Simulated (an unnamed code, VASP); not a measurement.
**Two plane-wave programs on TiC**

```xyz
2
Lattice="0.0000 2.1657 2.1657 2.1657 0.0000 2.1657 2.1657 2.1657 0.0000" Properties=species:S:1:pos:R:3 pbc="T T T"
Ti    0.0000    0.0000    0.0000
C     2.1657    2.1657    2.1657
```

Alike in both runs: task single point; functional LDA; k mesh 8 × 8 × 8; occupations gaussian, width 0.1 eV; no spin polarisation.

```csv
,VASP,unnamed code
version,VASP 6.6.1,unnamed code
potentials or method,"VASP PAW LDA potentials, release 64 (Ti_sv, C), cutoff 520 eV","scalar-relativistic, plane waves, PAW"
valence electrons in the cell,16,16
```

The unnamed code gave:

| Quantity | Value |
| --- | --- |
| gap on the k mesh at the Fermi level (eV) | none |
| pressure (GPa) | -12.6 |

**Question.** What did VASP give for the same quantities?

**Answer.** gap on the k mesh at the Fermi level (eV): none; pressure (GPa): -12.0.

LDA's correlation is that of Perdew and Zunger in VASP and of Perdew and Wang (1992) in the unnamed code. A gap of «none» marks a metal or a gap that the smearing closes.

Cost of the runs:

- unnamed code: 0.3 s of wall time on 4 threads of an Arm Neoverse V2, started by `dft run input.yaml --threads 4 --pin off --max-ram 10240MiB --backend cpu --events-out ev --progress --plain --runs-dir out`.

Each time is that of a single run on a host shared with other jobs, which can slow it. A time includes anything else that the run computed. The unnamed code was a development build.
